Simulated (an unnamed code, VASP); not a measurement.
# Ta: VASP beside the unnamed code

INCAR

```
SYSTEM = Ta
PREC = Accurate
ENCUT = 520
EDIFF = 1E-6
ISMEAR = -1
SIGMA = 0.1
LREAL = .FALSE.
LASPH = .TRUE.
NELM = 60
ALGO = Normal
ISIF = 2
LWAVE = .FALSE.
LCHARG = .FALSE.
GGA = PE
NBANDS = 30
```

File KPOINTS:

```
regular mesh
0
G
  14 14 4
  0 0 0
```

File POSCAR:

```
Ta
1.0
    2.8576873645      0.0000000000      0.0000000000
   -1.4288436823      2.4748298537      0.0000000000
    0.0000000000      0.0000000000      9.7811313613
Ta
4
Direct
    0.0000000000      1.0000000000      1.0000000000
    0.0000000000      1.0000000000      0.5000000000
    0.3333333333      0.6666666667      0.2500000000
    0.6666666667      0.3333333333      0.7500000000
```

Input for the unnamed code:

```yaml
crystal:
  lattice:
    - [2.8576873645, 0.0, 0.0]
    - [-1.4288436823, 2.4748298537, 0.0]
    - [0.0, 0.0, 9.7811313613]
  atoms:
    - { symbol: Ta, position: [0.0, 1.0, 1.0] }
    - { symbol: Ta, position: [0.0, 1.0, 0.5] }
    - { symbol: Ta, position: [0.3333333333, 0.6666666667, 0.25] }
    - { symbol: Ta, position: [0.6666666667, 0.3333333333, 0.75] }
hamiltonian:
  xc: pbe
  pseudopotentials:
    kind: paw
    paw:
      Ta: "pseudopotentials/Ta.paw"
basis:
  ecutwfc: 420
  fft_grid_basis: typed
kpoints:
  mp_grid: { grid: [14, 14, 4], shift: [0, 0, 0] }
magnetization:
  spin_polarized: false
scf:
  occupations: { method: fermi_dirac, width: 0.1 }
  lower_state_search: "off"
output:
  stress: true
```

Alike in both runs: task single point; functional PBE; k mesh 14 × 14 × 4; occupations fermi-dirac, width 0.1 eV; no spin polarisation.

|  | VASP | unnamed code |
| --- | --- | --- |
| version | VASP 6.6.1 | unnamed code |
| potentials or method | VASP PAW PBE potentials, release 64 (Ta_pv) | plane waves (420 eV) with PAW, scalar-relativistic |
| plane-wave cutoff (eV) | 520 | 420 |
| valence electrons in the cell | 44 | 52 |

|  | VASP | unnamed code | unnamed code less VASP |
| --- | --- | --- | --- |
| pressure (GPa) | 18.7 | 18.5 | -0.17 |
| traceless stress, the component that is largest in VASP (GPa) | 0.20 | 0.22 | +0.019 |

VASP's potentials hold 44 valence electrons a cell and the unnamed code's 52, so a difference there can come from the potentials and not from the codes.

Spin-orbit coupling is off throughout.

Cost of the runs:

- unnamed code: 10 s of wall time on 1 thread of an Intel Xeon Platinum 8259CL (Skylake/Cascade Lake), started by `dft run input.yaml --threads 1 --pin off --max-ram 3584MiB --backend cpu --events-out ev --progress --plain --runs-dir out`.

Each time is that of a single run on a shared host, so it is rough. A run may also have computed things that aren't shown. The unnamed code was a development build. These times show the scale of the cost.
